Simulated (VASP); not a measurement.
A run of VASP 6.6.1 is set up as follows.

Contents of INCAR:

```
PREC = Accurate
ENCUT = 500
EDIFF = 1E-6
ISMEAR = 0
SIGMA = 0.1
LREAL = False
LASPH = True
NELM = 120
ALGO = Normal
ISIF = 2
LWAVE = False
LCHARG = True
GGA = PE
IVDW = 12
LELF = True
LVHAR = True
NBANDS = 17
GGA_COMPAT = False
```

File KPOINTS:

```
Automatic mesh
0
Gamma
  12 12 12
```

The input POSCAR:

```
SnTe
1.0
    0.0000000000      3.1546262175      3.1546262175
    3.1546262175      0.0000000000      3.1546262175
    3.1546262175      3.1546262175      0.0000000000
Sn Te
1 1
Direct
    0.0000000000      0.0000000000      0.0000000000
    0.5000000000      0.5000000000      0.5000000000
```

Potentials or basis: VASP PAW PBE potentials, release 64 (Sn_d, Te).

Launch:

```bash
$ cat potpaw_PBE.64/Sn_d/POTCAR potpaw_PBE.64/Te/POTCAR > POTCAR
$ mpirun -np 1 vasp_std > vasp.out
```

Q: Predict the dispersion energy per atom.

A: -0.399 eV.

Q: Predict the pressure.

A: -0.1 GPa.

Run time: the PBE+D3(BJ) single point behind this (2 atoms in its input) took 54 s of wall time on one MPI rank of Intel Xeon 8481C. The host was shared, so the time is rough.
